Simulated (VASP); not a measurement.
# CsPbCl3 (Pm-3m) in VASP: a series of runs, part 2 of 2

VASP 6.6.1. The steps go on from the part before.

## (3) Single point, PBEsol

This run uses another cell than the first one, of 28.04 Å³/atom.

Contents of INCAR:

```
SYSTEM = CsPbCl3
PREC = Accurate ; ENCUT = 520
EDIFF = 1E-6 ; ISMEAR = -1
SIGMA = 0.05 ; LREAL = .False.
LASPH = .True. ; NELM = 100
ALGO = Normal ; ISIF = 2
LWAVE = .False. ; LCHARG = .False.
GGA = PS ; NBANDS = 30
```

Contents of KPOINTS:

```
regular mesh
0
Gamma
  5 5 5
  0 0 0
```

Contents of POSCAR:

```
CsPbCl3
1.0
    5.1950297603      0.0000000000      0.0000000000
    0.0000000000      5.1950297603      0.0000000000
    0.0000000000      0.0000000000      5.1950297603
Pb Cs Cl
1 1 3
Direct
    0.5000000000      0.5000000000      0.5000000000
    0.0000000000      0.0000000000      0.0000000000
    0.5000000000      0.0000000000      0.5000000000
    0.0000000000      0.5000000000      0.5000000000
    0.5000000000      0.5000000000      0.0000000000
```

Potentials or basis: VASP PAW PBE potentials, release 64 (Pb_d, Cs_sv, Cl).

Run with:

```sh
> cat potpaw_PBE.64/Pb_d/POTCAR potpaw_PBE.64/Cs_sv/POTCAR potpaw_PBE.64/Cl/POTCAR > POTCAR
> mpirun -np 1 vasp_std > vasp.out
```

OUTCAR:

```text
SYSTEM = CsPbCl3
   PREC = Accurate
   ENCUT = 520
   EDIFF = 1E-6
   ISMEAR = -1
   LREAL = .False.
   LASPH = .True.
   NELM = 100
   ISIF = 2
   GGA = PS

 ion  position               nearest neighbor table
   1  0.500  0.500  0.500-   3 2.60   4 2.60   5 2.60   5 2.60   3 2.60   4 2.60
   2  0.000  0.000  0.000-
   3  0.500  0.000  0.500-   1 2.60   1 2.60
   4  0.000  0.500  0.500-   1 2.60   1 2.60
   5  0.500  0.500  0.000-   1 2.60   1 2.60

  LATTYP: Found a simple cubic cell.
 ALAT       =     5.1950297603

  Lattice vectors:

 A1 = (   5.1950297603,   0.0000000000,   0.0000000000)
 A2 = (   0.0000000000,   5.1950297603,   0.0000000000)
 A3 = (   0.0000000000,   0.0000000000,   5.1950297603)

Analysis of symmetry for initial positions (statically):
=====================================================================
 Subroutine PRICEL returns:
 Original cell was already a primitive cell.

 Routine SETGRP: Setting up the symmetry group for a
 simple cubic supercell.

 Subroutine GETGRP returns: Found 48 space group operations
 (whereof 48 operations were pure point group operations)
 out of a pool of 48 trial point group operations.

The static configuration has the point symmetry O_h .

Analysis of symmetry for dynamics (positions and initial velocities):
=====================================================================
 Subroutine PRICEL returns:
 Original cell was already a primitive cell.

 Routine SETGRP: Setting up the symmetry group for a
 simple cubic supercell.

 Subroutine GETGRP returns: Found 48 space group operations
 (whereof 48 operations were pure point group operations)
 out of a pool of 48 trial point group operations.

The dynamic configuration has the point symmetry O_h .

 Subroutine INISYM returns: Found 48 space group operations
 (whereof 48 operations are pure point group operations),
 and found     1 'primitive' translations

----------------------------------------------------------------------------------------

                                     Primitive cell

  volume of cell :     140.2052

  direct lattice vectors                    reciprocal lattice vectors
     5.195029760  0.000000000  0.000000000     0.192491679  0.000000000  0.000000000
     0.000000000  5.195029760  0.000000000     0.000000000  0.192491679  0.000000000
     0.000000000  0.000000000  5.195029760     0.000000000  0.000000000  0.192491679

  length of vectors
     5.195029760  5.195029760  5.195029760     0.192491679  0.192491679  0.192491679

  position of ions in fractional coordinates (direct lattice)
     0.500000000  0.500000000  0.500000000
     0.000000000  0.000000000  0.000000000
     0.500000000  0.000000000  0.500000000
     0.000000000  0.500000000  0.500000000
     0.500000000  0.500000000  0.000000000

  ion indices of the primitive-cell ions
   primitive index   ion index
                 1           1
                 2           2
                 3           3
                 4           4
                 5           5

----------------------------------------------------------------------------------------

 KPOINTS: regular mesh

Automatic generation of k-mesh.
 Grid dimensions read from file:
 generate k-points for:    5    5    5

 Generating k-lattice:

  Cartesian coordinates                     Fractional coordinates (reciprocal lattice)
     0.038498336  0.000000000  0.000000000     0.200000000  0.000000000  0.000000000
     0.000000000  0.038498336  0.000000000     0.000000000  0.200000000  0.000000000
     0.000000000  0.000000000  0.038498336     0.000000000  0.000000000  0.200000000

  Length of vectors
     0.038498336  0.038498336  0.038498336

  Shift w.r.t. Gamma in fractional coordinates (k-lattice)
     0.000000000  0.000000000  0.000000000

 Subroutine IBZKPT returns following result:
 ===========================================

 Found     10 irreducible k-points:

 Following reciprocal coordinates:
            Coordinates               Weight
  0.000000  0.000000  0.000000      1.000000
  0.200000  0.000000  0.000000      6.000000
  0.400000  0.000000  0.000000      6.000000
  0.200000  0.200000  0.000000     12.000000
  0.400000  0.200000  0.000000     24.000000
  0.400000  0.400000  0.000000     12.000000
  0.200000  0.200000  0.200000      8.000000
  0.400000  0.200000  0.200000     24.000000
  0.400000  0.400000  0.200000     24.000000
  0.400000  0.400000  0.400000      8.000000
   k-points           NKPTS =     10   k-points in BZ     NKDIM =     10   number of bands    NBANDS=     30
   number of dos      NEDOS =    301   number of ions     NIONS =      5
   total plane-waves  NPLWV =  64000
   dimension x,y,z NGX =    40 NGY =   40 NGZ =   40
   dimension x,y,z NGXF=    80 NGYF=   80 NGZF=   80
   ions per type =               1   1   3
   NGX,Y,Z   is equivalent  to a cutoff of  12.80, 12.80, 12.80 a.u.
   NGXF,Y,Z  is equivalent  to a cutoff of  25.60, 25.60, 25.60 a.u.
 SYSTEM =  CsPbCl3
   PREC   = accura    normal or accurate (medium, high low for compatibility)
   ISTART =      0    job   : 0-new  1-cont  2-samecut
   ICHARG =      2    charge: 1-file 2-atom 10-const
   ISPIN  =      1    spin polarized calculation?
   LNONCOLLINEAR =      F non collinear calculations
   LSORBIT =      F    spin-orbit coupling
   LASPH  =      T    aspherical Exc in radial PAW
   ENCUT  =  520.0 eV  38.22 Ry    6.18 a.u.   9.66  9.66  9.66*2*pi/ulx,y,z
   NELM   =    100;   NELMIN=  2; NELMDL= -5     # of ELM steps
   EDIFF  = 0.1E-05   stopping-criterion for ELM
   LREAL  =      F    real-space projection
   EDIFFG = 0.1E-04   stopping-criterion for IOM
   NSW    =      0    number of steps for IOM
   IBRION =     -1    ionic relax: 0-MD 1-quasi-New 2-CG
   NFREE  =      0    steps in history (QN), initial steepest desc. (CG)
   ISIF   =      2    stress and relaxation
   ISYM   =      2    0-nonsym 1-usesym 2-fastsym
   POTIM  = 0.5000    time-step for ionic-motion
   TEBEG  =    0.0;   TEEND  =   0.0 temperature during run
   PSTRESS=    0.0 pullay stress
   NELECT =      44.0000    total number of electrons
   NUPDOWN=      -1.0000    fix difference up-down
   EMIN   =  10.00;   EMAX   =-10.00  energy-range for DOS
   EFERMI =   0.00;   METHOD = LEGACY
   ISMEAR =    -1;   SIGMA  =   0.05  broadening in eV -4-tet -1-fermi 0-gaus
   EFERMI_NEDOS =   21; number of points for ismear=-14 and -15
   IALGO  =     38    algorithm
   IMIX   =      4    mixing-type and parameters
     AMIX     =   0.40;   BMIX     =  1.00
     AMIX_MAG =   1.60;   BMIX_MAG =  1.00
  volume/ion in A,a.u.               =      28.04       189.23
  Fermi-wavevector in a.u.,A,eV,Ry     =   1.112511  2.102341 16.839671  1.237681
  Thomas-Fermi vector in A             =   2.249086
   LORBIT       =      0    0 simple, 1 ext, 2 COOP (PROOUT), +10 PAW based schemes
   GGA     = PS    functional components
   LHFCALC =     F    Hartree Fock is set to
   AEXX    =    0.0000 exact exchange contribution
   IVDW    =     0    specifies the selected vdW correction
   LEPSILON=     F    determine dielectric tensor
   LRPA    =     F    only Hartree local field effects (RPA)
 non-spin polarized calculation
  energy-cutoff  :      520.00
  volume of cell :      140.21
 maximum number of plane-waves:      3807
 NGX is ok and might be reduce to    40

 number of electron      43.9999990 magnetization

 Free energy of the ion-electron system (eV)
  ---------------------------------------------------
  ext. energy  EPLUGINS =         0.00000000
  ---------------------------------------------------
  free energy    TOTEN  =       -17.45854028 eV

  energy without entropy =      -17.45854028  energy(sigma->0) =      -17.45854028

 E-fermi :   5.0681     XC(G=0):  -9.0759

 val. band max:        3.9849870336   @ k =   0.4000   0.4000   0.4000
 cond. band min:       6.1923369249   @ k =   0.4000   0.4000   0.4000
 fundamental gap:      2.2073498913
 Fermi energy:         5.0681334961

 k-point     1 :       0.0000    0.0000    0.0000
  band No.  band energies     occupation
      1     -17.7803      2.00000
      2     -13.4619      2.00000
      3     -13.4619      2.00000
      4     -12.7124      2.00000
      5     -12.6334      2.00000
      6     -12.6334      2.00000
[... 319 lines left out ...]
     29       9.3826      0.00000
     30      10.2924      0.00000

------------------------ aborting loop because EDIFF is reached ----------------------------------------

  FORCE on cell =-STRESS in cart. coord.  units (eV):
  Direction    XX          YY          ZZ          XY          YZ          ZX
  --------------------------------------------------------------------------------------
  -------------------------------------------------------------------------------------
  Total        8.7368986      8.7368986      8.7368986     -0.0000000      0.0000000     -0.0000000
  in kB       99.8398129     99.8398129     99.8398129     -0.0000000      0.0000000     -0.0000000
  external PRESSURE =      99.8398129 kB  Pullay stress =       0.0000000 kB

 VOLUME and BASIS-vectors are now :
 -----------------------------------------------------------------------------
  energy-cutoff  :      520.00
  volume of cell :      140.21
      direct lattice vectors                 reciprocal lattice vectors
     5.195029760  0.000000000  0.000000000     0.192491679  0.000000000  0.000000000
     0.000000000  5.195029760  0.000000000     0.000000000  0.192491679  0.000000000
     0.000000000  0.000000000  5.195029760     0.000000000  0.000000000  0.192491679

 POSITION                                       TOTAL-FORCE (eV/Angst)
 -----------------------------------------------------------------------------------
      2.59751      2.59751      2.59751         0.000000      0.000000      0.000000
      0.00000      0.00000      0.00000         0.000000      0.000000      0.000000
      2.59751      0.00000      2.59751         0.000000      0.000000      0.000000
      0.00000      2.59751      2.59751         0.000000      0.000000      0.000000
      2.59751      2.59751      0.00000         0.000000      0.000000      0.000000
 -----------------------------------------------------------------------------------
    total drift:                                0.000000      0.000000     -0.000000

  FREE ENERGIE OF THE ION-ELECTRON SYSTEM (eV)
  ---------------------------------------------------
  free  energy   TOTEN  =       -17.4585402815 eV

  energy  without entropy=      -17.4585402814  energy(sigma->0) =      -17.45854028
```

stdout:

```text
POSCAR found type information on POSCAR PbCsCl
 POSCAR found :  3 types and       5 ions
 scaLAPACK will be used
 -----------------------------------------------------------------------------
|                                                                             |
|                                                                             |
|     You enforced a specific xc type in the INCAR file but a different       |
|     I HOPE YOU KNOW WHAT YOU ARE DOING!                                     |
|                                                                             |
 -----------------------------------------------------------------------------

 LDA part: xc-table for (Slater+PW92), standard interpolation
 POSCAR, INCAR and KPOINTS ok, starting setup
 FFT: planning ... GRIDC
 FFT: planning ... GRID_SOFT
 FFT: planning ... GRID
 WAVECAR not read
 entering main loop
```

It took 39 s on 1 thread of AMD EPYC 7R43 (Zen 3), shared host; peak memory 0.22 GiB.

Results:

```yaml
Free_energy: -17.4585 eV
Pressure: 10.0 GPa
Band_gap_on_the_k_mesh: 2.21 eV
```

Levels at points of the mesh, in eV from the valence-band top:
```csv
k point,band 19,band 20,band 21,band 22,band 23,band 24,band 25,band 26
"(0.00, 0.00, 0.00)",-3.68,-3.40,-3.40,-3.40,2.89,3.25,3.25,4.30
```

Caveat: the cell stands under pressure; the PAW data sets were made with another functional, which shifts forces and pressure a little; spin-orbit coupling is left out, which moves the levels of the heavy elements; an odd mesh through Γ misses points on the zone boundary, where band edges can lie. PBEsol gaps usually lie below the measured ones, often by a third to a half.

## (4) Single point, PBEsol

This run uses another cell than the first one, of 30.68 Å³/atom.

Contents of INCAR:

```
ALGO     = Normal         # electronic algorithm
EDIFF    = 1E-6           # SCF threshold, eV
ENCUT    = 520            # plane-wave cutoff, eV
GGA      = PS             # functional
ISIF     = 2              # what is computed and relaxed
ISMEAR   = -1             # smearing method
LASPH    = T              # aspherical terms in the spheres
LCHARG   = F              # write CHGCAR
LREAL    = F              # projectors in reciprocal space
LWAVE    = F              # write WAVECAR
NBANDS   = 30             # bands
NELM     = 80             # most SCF steps
PREC     = Accurate       # precision mode
SIGMA    = 0.05           # smearing width, eV
```

Contents of KPOINTS:

```
k-points
0
Gamma
  5 5 5
```

Changes to POSCAR since step 3:

```diff
@@ -2,5 +2,5 @@
 1.0
-    5.1950297603      0.0000000000      0.0000000000
-    0.0000000000      5.1950297603      0.0000000000
-    0.0000000000      0.0000000000      5.1950297603
+    5.3531670910      0.0000000000      0.0000000000
+    0.0000000000      5.3531670910      0.0000000000
+    0.0000000000      0.0000000000      5.3531670910
 Pb Cs Cl
```

Run with:

```sh
> cat potpaw_PBE.64/Pb_d/POTCAR potpaw_PBE.64/Cs_sv/POTCAR potpaw_PBE.64/Cl/POTCAR > POTCAR
> mpirun -np 1 vasp_std > vasp.out
```

It took 37 s on 1 thread of AMD EPYC 7R43 (Zen 3), shared host; peak memory 0.22 GiB.

Results (log left out):

| Item | Value |
| --- | --- |
| Free energy | -18.0642 eV |
| Pressure | 5.0 GPa |
| Band gap on the k mesh | 2.49 eV |

Levels at points of the mesh, in eV from the valence-band top:
| k point | band 18 | band 19 | band 20 | band 21 | band 22 | band 23 | band 24 | band 25 | band 26 | band 27 |
| --- | --- | --- | --- | --- | --- | --- | --- | --- | --- | --- |
| (0.00, 0.00, 0.00) | -2.99 | -2.99 | -2.79 | -2.79 | -2.79 | 3.27 | 3.91 | 3.91 | 4.90 | 4.90 |

Caveat: the cell stands under pressure; the PAW data sets were made with another functional, which shifts forces and pressure a little; spin-orbit coupling is left out, which moves the levels of the heavy elements; an odd mesh through Γ misses points on the zone boundary, where band edges can lie. Expect the measured gap to be larger: semilocal functionals such as PBEsol lack the derivative discontinuity.

## (5) The runs side by side

| cell | gap on the mesh (eV) | pressure (GPa) |
| --- | --- | --- |
| a = 4.989 Å, 5 atoms | 1.82 | 20.0 |
| a = 5.195 Å, 5 atoms | 2.21 | 10.0 |
| a = 5.353 Å, 5 atoms | 2.49 | 5.0 |

Alike in all rows: task single point; level PBEsol; potentials or basis VASP PAW PBE potentials, release 64 (Pb_d, Cs_sv, Cl); no spin polarisation; k mesh 5 × 5 × 5; cutoff (eV) 520; smearing fermi-dirac 0.05 eV.

Caveats: the cell stands under pressure; the PAW data sets were made with another functional, which shifts forces and pressure a little; spin-orbit coupling is left out, which moves the levels of the heavy elements; an odd mesh through Γ misses points on the zone boundary, where band edges can lie.

Absolute energies hang on the potentials; compare differences alone.
